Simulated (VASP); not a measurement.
**GaAs: relaxation of the atoms with PBE+D3(BJ)**

GaAs, a slab with vacuum:

```
CELL_PARAMETERS angstrom
4.30536 0.00000 0.00000
-2.15268 3.72855 0.00000
0.00000 0.00000 28.00000
ATOMIC_POSITIONS crystal
Ga 0.33333 0.66667 0.51049
As 0.66667 0.33333 0.48951
```

This cell differs from its parent crystal: biaxial strain +0.070.

* Program: VASP 6.6.1
* Task: relaxation of the atoms
* Functional: PBE
* Dispersion: D3(BJ)
* Potentials or basis: VASP PAW PBE potentials, release 64 (Ga_d, As)
* Cutoff: 450 eV
* k mesh: 9 × 9 × 1
* Occupations: gaussian, width 0.02 eV
* Spin: no spin polarisation
* Dipole correction: yes
* Further INCAR settings: ALGO = Normal; EDIFF = 1e-07; NELMDL = -8; IBRION = 2; EDIFFG = -0.01; NSW = 60

- Energy gained by relaxing: 5.8 meV/atom
- Ionic steps: 6
- Band gap on the k mesh: zero (band 9 reaches -4.28 eV, above the bottom of band 10 at -4.47 eV)
- Dispersion energy per atom: -0.113 eV

Step by step:
| step | energy change (eV) | largest force (eV/Å) | pressure (GPa) |
| --- | --- | --- | --- |
| 1 | 0.0000 | 0.2057 | -0.82 |
| 2 | -0.0035 | 0.1497 | -0.81 |
| 3 | -0.0096 | 0.0924 | -0.77 |
| 4 | -0.0080 | 0.1085 | -0.75 |
| 5 | -0.0115 | 0.0108 | -0.76 |
| 6 | -0.0116 | 0.0008 | -0.76 |

Final structure:
```yaml
crystal:
  lattice:
    - [4.30536, 0.00000, 0.00000]
    - [-2.15268, 3.72855, 0.00000]
    - [0.00000, 0.00000, 28.00000]
  atoms:
    - { symbol: Ga, position: [0.33333, 0.66667, 0.50841] }
    - { symbol: As, position: [0.66667, 0.33333, 0.49159] }
```

Levels at points of the mesh, in eV from the Fermi level:
| k point | band 7 | band 8 | band 9 | band 10 | band 11 | band 12 |
| --- | --- | --- | --- | --- | --- | --- |
| (0.00, 0.00, 0.00) | -2.30 | -0.57 | -0.57 | -0.19 | 3.58 | 4.38 |

It took 5.4 min on 1 thread of Intel(R) Xeon(R) 6975P-C (Granite Rapids), on a shared host, peak memory 0.48 GiB.

Caveat: the cell differs from its parent crystal (biaxial strain +0.070).
